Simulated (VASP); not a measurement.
Write the native input for VASP 6.6.1 that does the following.

```yaml
Task: single point
Functional: PBE
Potentials_or_basis: VASP PAW PBE potentials, release 64 (Ga_d, Sn_d, Te)
Cutoff: 520 eV
k_mesh: 10 × 10 × 6
Occupations: gaussian, width 0.1 eV
Spin: no spin polarisation
Dipole_correction: no
Further_INCAR_settings: ALGO = Fast; EDIFF = 1e-07; NBANDS = 34
```

The structure of Ga2SnTe2 lies in POSCAR:

```
Ga2SnTe2
1.0
    4.1018332399      0.0000000000      0.0000000000
    0.0000000000      4.1018332399      0.0000000000
    0.0000000000      0.0000000000      8.1762945458
Ga Sn Te
2 1 2
Direct
    0.0000000000      0.5000000000      0.5000000000
    0.5000000000      0.0000000000      0.5000000000
    0.0000000000      0.0000000000      0.0000000000
    0.5000000000      0.5000000000      0.2115195695
    0.5000000000      0.5000000000      0.7884804305
```

The cell was generated, and may not be a known phase.

One way to write it, as run:

INCAR

```
ALGO = Fast ; EDIFF = 1E-7
ENCUT = 520 ; GGA = PE
ISIF = 2 ; ISMEAR = 0
LASPH = T ; LCHARG = F
LREAL = F ; LWAVE = F
NBANDS = 34 ; NELM = 60
PREC = Accurate ; SIGMA = 0.1
```

KPOINTS

```
k-points
0
Gamma
  10 10 6
```

Potentials or basis: VASP PAW PBE potentials, release 64 (Ga_d, Sn_d, Te).

Run with:

```sh
$ cat potpaw_PBE.64/Ga_d/POTCAR potpaw_PBE.64/Sn_d/POTCAR potpaw_PBE.64/Te/POTCAR > POTCAR
$ mpirun -np 1 vasp_std > vasp.out
```

It gave:

- Pressure: 0.0 GPa
- Band gap on the k mesh: zero (bands 26 and 27 overlap by 2.55 eV)

Caveat: spin-orbit coupling is left out, which moves the levels of the heavy elements.

Run time: 3.1 min on 1 thread of Intel(R) Xeon(R) 6975P-C (Granite Rapids) (shared host), peak memory 0.5 GiB.
